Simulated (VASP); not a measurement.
# NaH2 (Fd-3m) in VASP: single point with PBE

Aim: the single point of NaH2 with PBE.

Program: VASP 6.6.1. These are calculated values, not measurements. Logs are shortened: lines on timing, memory, paths and dates and some standing lists are left out, and cuts for length are marked.

### Step 1. The cell of the first run

Symmetry: Fd-3m, No. 227, cubic system. Conventional cell: a = 6.532 Å, b = 6.532 Å, c = 6.532 Å, α = 90.00°, β = 90.00°, γ = 90.00°. Na (site symmetry -43m) has 12 H at 2.71 Å and 4 Na at 2.83 Å within 3.6 Å. H (site symmetry -3m) has 6 H at 2.31 Å and 6 Na at 2.71 Å within 3.1 Å.

The cell was generated, and may not be a known phase.

### Step 2. Single point, PBE

INCAR

```
PREC = Accurate ; ENCUT = 500
EDIFF = 1E-6 ; ISMEAR = 0
SIGMA = 0.1 ; LREAL = False
LASPH = True ; NELM = 120
ALGO = Normal ; ISIF = 2
LWAVE = False ; LCHARG = True
GGA = PE ; LELF = True
LVHAR = True ; NBANDS = 18
GGA_COMPAT = False
```

KPOINTS

```
regular mesh
0
Gamma
  4 4 4
```

POSCAR

```
NaH2
1.0
    0.0000000000      3.2662369100      3.2662369100
    3.2662369100      0.0000000000      3.2662369100
    3.2662369100      3.2662369100      0.0000000000
Na H
2 4
Direct
    0.0000000000      0.0000000000      0.0000000000
    0.2500000000      0.2500000000      0.2500000000
    0.6250000000      0.6250000000      0.6250000000
    0.1250000000      0.6250000000      0.6250000000
    0.6250000000      0.6250000000      0.1250000000
    0.6250000000      0.1250000000      0.6250000000
```

Potentials or basis: VASP PAW PBE potentials, release 64 (Na_pv, H).

Command:

```console
> cat potpaw_PBE.64/Na_pv/POTCAR potpaw_PBE.64/H/POTCAR > POTCAR
> mpirun -np 1 vasp_std > vasp.out
```

OUTCAR:

```text
PREC = Accurate
   ENCUT = 500
   EDIFF = 1E-6
   ISMEAR = 0
   LREAL = False
   LASPH = True
   NELM = 120
   ISIF = 2
   GGA = PE

 ion  position               nearest neighbor table
   1  0.000  0.000  0.000-
   2  0.250  0.250  0.250-
   3  0.625  0.625  0.625-
   4  0.125  0.625  0.625-
   5  0.625  0.625  0.125-
   6  0.625  0.125  0.625-

  LATTYP: Found a face centered cubic cell.
 ALAT       =     6.5324738200

  Lattice vectors:

 A1 = (   0.0000000000,   3.2662369100,   3.2662369100)
 A2 = (   3.2662369100,   0.0000000000,   3.2662369100)
 A3 = (   3.2662369100,   3.2662369100,   0.0000000000)

Analysis of symmetry for initial positions (statically):
=====================================================================
 Subroutine PRICEL returns:
 Original cell was already a primitive cell.

 Routine SETGRP: Setting up the symmetry group for a
 face centered cubic supercell.

 Subroutine GETGRP returns: Found 48 space group operations
 (whereof 24 operations were pure point group operations)
 out of a pool of 48 trial point group operations.

The static configuration has the point symmetry T_d .
 The point group associated with its full space group is O_h .

Analysis of symmetry for dynamics (positions and initial velocities):
=====================================================================
 Subroutine PRICEL returns:
 Original cell was already a primitive cell.

 Routine SETGRP: Setting up the symmetry group for a
 face centered cubic supercell.

 Subroutine GETGRP returns: Found 48 space group operations
 (whereof 24 operations were pure point group operations)
 out of a pool of 48 trial point group operations.

The dynamic configuration has the point symmetry T_d .
 The point group associated with its full space group is O_h .

 Subroutine INISYM returns: Found 48 space group operations
 (whereof 24 operations are pure point group operations),
 and found     1 'primitive' translations

----------------------------------------------------------------------------------------

                                     Primitive cell

  volume of cell :      69.6904

  direct lattice vectors                    reciprocal lattice vectors
[... 71 lines left out ...]
   ICHARG =      2    charge: 1-file 2-atom 10-const
   ISPIN  =      1    spin polarized calculation?
   LNONCOLLINEAR =      F non collinear calculations
   LSORBIT =      F    spin-orbit coupling
   LASPH  =      T    aspherical Exc in radial PAW
   ENCUT  =  500.0 eV  36.75 Ry    6.06 a.u.   8.42  8.42  8.42*2*pi/ulx,y,z
   NELM   =    120;   NELMIN=  2; NELMDL= -5     # of ELM steps
   EDIFF  = 0.1E-05   stopping-criterion for ELM
   LREAL  =      F    real-space projection
[... 7 lines left out ...]
   TEBEG  =    0.0;   TEEND  =   0.0 temperature during run
   PSTRESS=    0.0 pullay stress
   NELECT =      18.0000    total number of electrons
   NUPDOWN=      -1.0000    fix difference up-down
   EMIN   =  10.00;   EMAX   =-10.00  energy-range for DOS
   EFERMI =   0.00;   METHOD = LEGACY
   ISMEAR =     0;   SIGMA  =   0.10  broadening in eV -4-tet -1-fermi 0-gaus
   EFERMI_NEDOS =   21; number of points for ismear=-14 and -15
   IALGO  =     38    algorithm
   IMIX   =      4    mixing-type and parameters
     AMIX     =   0.40;   BMIX     =  1.00
     AMIX_MAG =   1.60;   BMIX_MAG =  1.00
  volume/ion in A,a.u.               =      11.62        78.38
  Fermi-wavevector in a.u.,A,eV,Ry     =   1.042577  1.970184 14.789071  1.086966
  Thomas-Fermi vector in A             =   2.177248
   LORBIT       =      0    0 simple, 1 ext, 2 COOP (PROOUT), +10 PAW based schemes
   GGA     = PE    functional components
   LHFCALC =     F    Hartree Fock is set to
   AEXX    =    0.0000 exact exchange contribution
   IVDW    =     0    specifies the selected vdW correction
   LEPSILON=     F    determine dielectric tensor
   LRPA    =     F    only Hartree local field effects (RPA)
 non-spin polarized calculation
 Gauss-broadening in eV      SIGMA  =   0.10
  energy-cutoff  :      500.00
  volume of cell :       69.69
 maximum number of plane-waves:      1807
 NGX is ok and might be reduce to    36
   NGX = 17   NGY = 17   NGZ = 17

 number of electron      17.9999986 magnetization

 Free energy of the ion-electron system (eV)
  ---------------------------------------------------
  ext. energy  EPLUGINS =         0.00000000
  ---------------------------------------------------
  free energy    TOTEN  =       -11.31355394 eV

  energy without entropy =      -11.29102591  energy(sigma->0) =      -11.30228993

 E-fermi :  -0.2114     XC(G=0):  -8.0424

 val. band max:       -0.4443177929   @ k =   0.5000   0.5000   0.0000
 cond. band min:      -0.2017682029   @ k =   0.5000   0.2500   0.0000
 fundamental gap:      0.2425495900
 Fermi energy:        -0.2113590676

 k-point     1 :       0.0000    0.0000    0.0000
  band No.  band energies     occupation
      1     -24.3026      2.00000
      2     -24.3026      2.00000
      3     -24.3026      2.00000
      4     -24.1867      2.00000
      5     -24.1867      2.00000
      6     -24.1867      2.00000
[... 145 lines left out ...]
      5     -24.1588      2.00000
      6     -24.1588      2.00000
[... 10 lines left out ...]
     17      12.5434      0.00000
     18      12.5434      0.00000

------------------------ aborting loop because EDIFF is reached ----------------------------------------

  FORCE on cell =-STRESS in cart. coord.  units (eV):
  Direction    XX          YY          ZZ          XY          YZ          ZX
  --------------------------------------------------------------------------------------
  -------------------------------------------------------------------------------------
  Total       -1.4284292     -1.4284292     -1.4284292     -0.0000000     -0.0000000     -0.0000000
  in kB      -32.8394800    -32.8394800    -32.8394800     -0.0000000     -0.0000000     -0.0000000
  external PRESSURE =     -32.8394800 kB  Pullay stress =       0.0000000 kB

 VOLUME and BASIS-vectors are now :
 -----------------------------------------------------------------------------
  energy-cutoff  :      500.00
  volume of cell :       69.69
      direct lattice vectors                 reciprocal lattice vectors
     0.000000000  3.266236910  3.266236910    -0.153081364  0.153081364  0.153081364
     3.266236910  0.000000000  3.266236910     0.153081364 -0.153081364  0.153081364
     3.266236910  3.266236910  0.000000000     0.153081364  0.153081364 -0.153081364

 POSITION                                       TOTAL-FORCE (eV/Angst)
 -----------------------------------------------------------------------------------
      0.00000      0.00000      0.00000         0.000000      0.000000      0.000000
      1.63312      1.63312      1.63312        -0.000000     -0.000000     -0.000000
      4.08280      4.08280      4.08280         0.000000      0.000000     -0.000000
      4.08280      2.44968      2.44968         0.000000      0.000000     -0.000000
      2.44968      2.44968      4.08280         0.000000      0.000000     -0.000000
      2.44968      4.08280      2.44968         0.000000      0.000000     -0.000000
 -----------------------------------------------------------------------------------
    total drift:                                0.000000     -0.000000      0.000000

  FREE ENERGIE OF THE ION-ELECTRON SYSTEM (eV)
  ---------------------------------------------------
  free  energy   TOTEN  =       -11.3135539390 eV

  energy  without entropy=      -11.2910259146  energy(sigma->0) =      -11.30228993
```

OSZICAR:

```text
N       E                     dE             d eps       ncg     rms          rms(c)
DAV:   1     0.122482576342E+03    0.12248E+03   -0.89526E+03   288   0.982E+02
DAV:   2    -0.411448157775E+01   -0.12660E+03   -0.12301E+03   298   0.279E+02
DAV:   3    -0.116229329016E+02   -0.75085E+01   -0.74672E+01   336   0.724E+01
DAV:   4    -0.117386266367E+02   -0.11569E+00   -0.11557E+00   368   0.979E+00
DAV:   5    -0.117403376480E+02   -0.17110E-02   -0.17109E-02   350   0.118E+00    0.228E+00
DAV:   6    -0.114327540944E+02    0.30758E+00   -0.19849E-01   408   0.280E+00    0.114E+00
DAV:   7    -0.113120939301E+02    0.12066E+00   -0.28830E-01   404   0.239E+00    0.377E-01
DAV:   8    -0.113140112375E+02   -0.19173E-02   -0.13476E-02   318   0.123E+00    0.764E-02
DAV:   9    -0.113135884957E+02    0.42274E-03   -0.19316E-03   384   0.492E-01    0.309E-02
DAV:  10    -0.113135527249E+02    0.35771E-04   -0.15831E-04   338   0.673E-02    0.397E-03
DAV:  11    -0.113135541252E+02   -0.14003E-05   -0.50078E-06   328   0.137E-02    0.368E-03
DAV:  12    -0.113135539390E+02    0.18620E-06   -0.73325E-07   198   0.328E-03
   1 F= -.11313554E+02 E0= -.11302290E+02  d E =-.225280E-01
```

stdout:

```text
POSCAR found type information on POSCAR NaH
 POSCAR found :  2 types and       6 ions
 scaLAPACK will be used
 LDA part: xc-table for (Slater+PW92), standard interpolation
 POSCAR, INCAR and KPOINTS ok, starting setup
 FFT: planning ... GRIDC
 FFT: planning ... GRID_SOFT
 FFT: planning ... GRID
 WAVECAR not read
 entering main loop
```

It took 24 s on 1 thread of Intel Xeon 8481C, shared host; peak memory 0.19 GiB.

Results:

| Property | Result |
| --- | --- |
| Free energy | -11.3136 eV |
| Pressure | -3.3 GPa |
| Band gap on the k mesh | zero (bands 9 and 10 overlap by 1.27 eV) |

Caveat: the k points lie up to 0.42 Å⁻¹ apart, too coarse for converged energies and pressures of a metal.

The gap in the log of VASP goes by the Fermi energy; the results here count the filled bands.